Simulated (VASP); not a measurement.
A run of VASP 6.6.1:

INCAR

```
PREC = Accurate
ENCUT = 500
EDIFF = 1E-6
ISMEAR = 0
SIGMA = 0.1
LREAL = False
LASPH = True
NELM = 120
ALGO = Normal
ISIF = 2
LWAVE = False
LCHARG = False
GGA = PS
NBANDS = 46
GGA_COMPAT = False
```

KPOINTS

```
regular mesh
0
Gamma
  6 4 4
```

File POSCAR:

```
ZnS
1.0
    3.7837336487      0.0000000000      0.0000000000
    0.0000000000      6.2033317451      0.0000000000
    0.0000000000      0.0000000000      6.5536189530
Zn S
4 4
Direct
    0.5000000000      0.0000000000      0.0000000000
    1.0000000000      0.5000000000      0.1666567000
    1.0000000000      0.0000000000      0.5000005000
    0.5000000000      0.5000000000      0.6666572000
    0.5000000000      0.6230000000      0.0000000000
    1.0000000000      0.1230000000      0.1666567000
    1.0000000000      0.6230000000      0.5000005000
    0.5000000000      0.1230000000      0.6666572000
```

Potentials or basis: VASP PAW PBE potentials, release 64 (Zn, S).

Command:

```console
$ cat potpaw_PBE.64/Zn/POTCAR potpaw_PBE.64/S/POTCAR > POTCAR
$ mpirun -np 1 vasp_std > vasp.out
```

Hardware: 1 thread of Oxide Virtual Turin-like Processor (shared host).

Estimate the wall time of this run.

It took 4.3 min on 1 thread of Oxide Virtual Turin-like Processor (shared host), peak memory 0.32 GiB. Counts: scf iterations 14, k points 36.
